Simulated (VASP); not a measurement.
MgSi11O23 (a cell with a defect), 35 atoms in the cell. The cell holds a defect, 35 atoms: a = 7.454 Å, b = 7.454 Å, c = 10.042 Å, α = 70.32°, β = 70.32°, γ = 71.37°. 

```yaml
Program: VASP 6.6.1
Task: single point
Functional: PBE
Potentials_or_basis: VASP PAW PBE potentials, release 64 (Si, O, Mg)
Cutoff: 520 eV
k_mesh: 1 × 1 × 1, shifted
Occupations: fermi-dirac, width 0.01 eV
Spin: no spin polarisation
Dipole_correction: no
Charge: -1
Further_INCAR_settings: LREAL = Auto; ALGO = Normal; EDIFF = 1e-06; NBANDS = 115; NELECT = 185.0
```

Potentials or basis: VASP PAW PBE potentials, release 64 (Si, O, Mg).

Command:

```console
$ cat potpaw_PBE.64/Si/POTCAR potpaw_PBE.64/O/POTCAR potpaw_PBE.64/Mg/POTCAR > POTCAR
$ mpirun -np 1 vasp_std > vasp.out
```

Hardware: 1 thread of Intel(R) Xeon(R) Processor (Emerald Rapids), on a shared host.

Task: Estimate the wall time of this run.

Result: Run time: 3 min on 1 thread of Intel(R) Xeon(R) Processor (Emerald Rapids) (shared host), peak memory 0.53 GiB. Counts: scf iterations 17, k points 1.
